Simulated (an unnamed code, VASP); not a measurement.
# Ga in VASP and in the unnamed code

Contents of INCAR:

```
SYSTEM = Ga
  ALGO = Fast
  EDIFF = 1E-6
  ENCUT = 520
  GGA = PS
  ISIF = 2
  ISMEAR = 0
  LASPH = .TRUE.
  LCHARG = .FALSE.
  LREAL = .FALSE.
  LWAVE = .FALSE.
  NBANDS = 12
  NELM = 100
  PREC = Accurate
  SIGMA = 0.15
```

File KPOINTS:

```
k-points
0
G
  24 24 24
  0 0 0
```

POSCAR

```
Ga
1.0
   -1.4040000000      1.4040000000      2.2512900000
    1.4040000000     -1.4040000000      2.2512900000
    1.4040000000      1.4040000000     -2.2512900000
Ga
1
Direct
    0.0000000000      0.0000000000      0.0000000000
```

Input for the unnamed code:

```yaml
crystal:
  lattice:
    - [-1.404, 1.404, 2.25129]
    - [1.404, -1.404, 2.25129]
    - [1.404, 1.404, -2.25129]
  atoms:
    - { symbol: Ga, position: [0.0, 0.0, 0.0] }
basis:
  ecutwfc: 420
kpoints:
  mp_grid: { grid: [24, 24, 24] }
hamiltonian:
  xc: pbesol
scf:
  occupations: { method: gaussian, width: 0.15 }
output:
  forces: true
  stress: true
  eigenvalues: true
```

Change from the starting cell: strain +0.0100 x Voigt [0, 0, 1, 0, 0, 0], atoms carried along.

Alike in both runs: task single point; functional PBEsol; k mesh 24 × 24 × 24; occupations gaussian, width 0.15 eV; no spin polarisation.

|  | VASP | unnamed code |
| --- | --- | --- |
| version | VASP 6.6.1 | unnamed code |
| potentials or method | VASP PAW PBE potentials, release 64 (Ga_d) | scalar-relativistic, plane waves, PAW |
| plane-wave cutoff (eV) | 520 | 420 |
| valence electrons in the cell | 13 | 13 |

```tsv
	VASP	unnamed code	unnamed code less VASP
gap on the k mesh at the Fermi level (eV)	none	none	-
pressure (GPa)	-0.1	-0.1	-0.09
```

VASP's potentials were made for PBE, not for PBEsol. A gap of «none» marks a metal or a gap that the smearing closes. The functional is the same, so the differences come from potentials, cutoffs and numerics.

Cost of the runs:

|  | VASP | unnamed code |
| --- | --- | --- |
| wall time | not given | 9.5 s |
| run on | 1 core | 1 thread |
| processor | Intel Xeon Platinum 8259CL (Skylake/Cascade Lake) | Arm Neoverse V2 |
| launch command | `mpirun -np 1 vasp_std > vasp.out` | `dft run input.yaml --threads 1 --pin off --max-ram 2560MiB --backend cpu --events-out ev --progress --plain --runs-dir out` |

Each run was timed once on a shared host, so it is rough. A time includes anything else that the run computed. The unnamed code was a development build.
